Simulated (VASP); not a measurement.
Os:

```
Os
1.0
     2.55812    0.00000    0.00000
     0.00000    2.55812    0.00000
     0.00000    0.00000    2.48912
Os
1
Direct
  0.00000 0.00000 0.00000
```

The cell was generated, and may not be a known phase.

| Item | Value |
| --- | --- |
| Program | VASP 6.6.1 |
| Task | relaxation of cell and atoms |
| Functional | PBE |
| Potentials or basis | VASP PAW PBE potentials, release 64 (Os) |
| Cutoff | 600 eV |
| k mesh | 6 × 6 × 8 |
| Occupations | gaussian, width 0.1 eV |
| Spin | no spin polarisation |

At the start: pressure 8.2 GPa; volume 16.29 Å³/atom.

**Question.** How do energy, volume and symmetry change on relaxing?

**Answer.** Over 10 steps the energy falls by 67.2 meV/atom and the volume is 16.98 Å³/atom (+4.2 %); space group Pm-3m (No. 221, to 0.1 Å) before, P4/mmm (No. 123, to 0.1 Å).

The path:
```csv
step,energy change (eV),largest force (eV/Å),pressure (GPa),volume (Å³)
1,0.0000,0.0000,8.17,16.29
2,0.0463,0.0000,-18.77,18.31
3,-0.0224,0.0000,-3.27,16.98
4,-0.0644,0.0000,-1.50,17.14
5,-0.0662,0.0000,-2.13,17.12
6,-0.0662,0.0000,-2.28,17.12
7,-0.0600,0.0000,6.22,16.59
8,-0.0672,0.0000,-0.07,16.97
9,-0.0671,0.0000,0.12,16.98
10,-0.0672,0.0000,0.01,16.98
```

Final structure:
```
Os
1.0
     2.66416    0.00000    0.00000
     0.00000    2.66416    0.00000
     0.00000    0.00000    2.39188
Os
1
Cartesian
  0.0000 0.0000 0.0000
```

Caveat: the k points lie up to 0.39 Å⁻¹ apart in the final cell, too coarse for converged energies and pressures of a metal.

The PBE cell relaxation behind this needed 37 s of wall time on one MPI rank of Intel Xeon 8481C. Command: `mpirun -np 1 vasp_std > vasp.out`. The host was shared, so the time is rough.
